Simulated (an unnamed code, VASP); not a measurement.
## Cd2S: VASP beside the unnamed code

```
Cd S
1.0
     4.04260    0.00000    0.00000
    -2.02130    3.50099    0.00000
     0.00000    0.00000    6.01350
Cd S
2 1
Direct
  0.66667 0.33333 0.57946
  0.33333 0.66667 0.91972
  0.33333 0.66667 0.37798
```

Alike in both runs: task single point; functional PBEsol; k mesh 12 × 12 × 6; occupations gaussian, width 0.05 eV; no spin polarisation.

```csv
,VASP,unnamed code
version,VASP 6.6.1,unnamed code
potentials or method,"VASP PAW PBE potentials, release 64 (Cd, S)","scalar-relativistic, plane waves, PAW"
plane-wave cutoff (eV),520,420
valence electrons in the cell,30,46
```

The unnamed code gave:

```
gap on the k mesh at the Fermi level (eV)                     : 0.19
least direct gap on the mesh (eV)                             : 0.55
pressure (GPa)                                                : -5.1
traceless stress, the component that is largest in VASP (GPa) : -2.40
rms of the force components (eV/Å)                            : 0.221
```

Task: Estimate VASP's values.

Result: gap on the k mesh at the Fermi level (eV): 0.20; least direct gap on the mesh (eV): 0.54; pressure (GPa): -4.9; traceless stress, the component that is largest in VASP (GPa): -2.39; rms of the force components (eV/Å): 0.218.

VASP's potentials were made for PBE, not for PBEsol. Atom by atom the forces differ by 0.010 eV/Å (rms over components). The functional is the same, so the differences come from potentials, cutoffs and numerics. VASP's potentials hold 30 valence electrons a cell and the unnamed code's 46, so a difference there can come from the potentials and not from the codes.

Time and hardware:

- unnamed code: 13 s of wall time on 1 thread (processor not recorded), started by `dft run input.yaml --threads 1 --pin off --max-ram 1331MiB --backend cpu --events-out ev --progress --plain --runs-dir out`.

Each run was timed once on a host shared with other jobs, which can slow it. A run may also have computed things that aren't shown. The unnamed code was a development build.
